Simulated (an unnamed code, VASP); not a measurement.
**Two plane-wave programs on ZrS2**

INCAR

```
  PREC = Accurate
  ENCUT = 400
  EDIFF = 1E-6
  ISMEAR = 0
  SIGMA = 0.04
  LREAL = F
  LASPH = T
  NELM = 120
  ALGO = Normal
  ISIF = 2
  LWAVE = F
  LCHARG = F
  LDIPOL = T
  IDIPOL = 3
  DIPOL = 0.5 0.5 0.424
  GGA = PE
  IVDW = 12
  NBANDS = 46
  GGA_COMPAT = F
  NELMDL = -8
```

The input KPOINTS:

```
regular mesh
0
Gamma
  6 6 1
```

Contents of POSCAR:

```
ZrS2
1.0
    0.0000000000      6.2509231511      0.0000000000
   -5.4134582151     -3.1254615264      0.0000000000
    0.0000000000      0.0000000000     21.1000000000
S Zr
6 3
Direct
    0.6666670000      0.6666670000      0.3533432688
    0.3344800312      1.0004075067      0.3536377730
    1.0012811657      0.3325691201      0.3537234433
    0.3355574556      0.3337839248      0.4939811559
    1.0001032382      0.6665482954      0.4933021933
    0.6672055054      0.9993840069      0.4936296481
    0.3346364741      0.6668730281      0.4234817183
    0.0001707069     -0.0008896553      0.4235081114
    0.6678399190      0.3336178215      0.4233408585
```

Input for the unnamed code:

```yaml
crystal:
  lattice:
    - [0.0, 6.2509231511, 0.0]
    - [-5.4134582151, -3.1254615264, 0.0]
    - [0.0, 0.0, 21.1]
  atoms:
    - { symbol: S, position: [0.666667, 0.666667, 0.3533432688] }
    - { symbol: S, position: [0.3344800312, 1.0004075067, 0.353637773] }
    - { symbol: S, position: [1.0012811657, 0.3325691201, 0.3537234433] }
    - { symbol: Zr, position: [0.3346364741, 0.6668730281, 0.4234817183] }
    - { symbol: Zr, position: [0.0001707069, -0.0008896553, 0.4235081114] }
    - { symbol: Zr, position: [0.667839919, 0.3336178215, 0.4233408585] }
    - { symbol: S, position: [0.3355574556, 0.3337839248, 0.4939811559] }
    - { symbol: S, position: [1.0001032382, 0.6665482954, 0.4933021933] }
    - { symbol: S, position: [0.6672055054, 0.9993840069, 0.4936296481] }
basis:
  ecutwfc: 420
kpoints:
  mp_grid: { grid: [6, 6, 1] }
hamiltonian:
  xc: pbe
  dispersion: d3bj
  pseudopotentials: { kind: paw, paw: { folder: soft_1 } }
scf:
  occupations: { method: gaussian, width: 0.04 }
  n_extra_bands: 9
  max_iter: 160
output:
  forces: true
  eigenvalues: true
  write_density: true
  write_potential: true
  elf: true
  volumetric_format: npy
efield:
  axis: 3
  dipole_correction: true
```

Alike in both runs: task single point; functional PBE; dispersion D3(BJ); k mesh 6 × 6 × 1; occupations gaussian, width 0.04 eV; no spin polarisation.

```csv
,VASP,unnamed code
version,VASP 6.6.1,unnamed code
potentials or method,"VASP PAW PBE potentials, release 64 (S, Zr_sv), cutoff 400 eV","scalar-relativistic, plane waves, PAW"
valence electrons in the cell,72,72
```

VASP gave:

| Quantity | Value |
| --- | --- |
| gap on the k mesh at the Fermi level (eV) | 0.96 |
| least direct gap on the mesh (eV) | 1.58 |
| rms of the force components (eV/Å) | 0.039 |

Problem. What did the unnamed code give for the same quantities?

Solution. gap on the k mesh at the Fermi level (eV): 0.97; least direct gap on the mesh (eV): 1.58; rms of the force components (eV/Å): 0.039.

Cost of the runs:

- unnamed code: 13 s of wall time on 4 threads of an Intel Xeon 6975P-C (Granite Rapids), started by `dft run input.yaml --threads 4 --pin off --max-ram 10240MiB --backend cpu --events-out ev --progress --plain --runs-dir out`.

Each run was timed once on a shared host, so it is rough. A run may also have computed things that aren't shown. The unnamed code was a development build. These times show the scale of the cost.
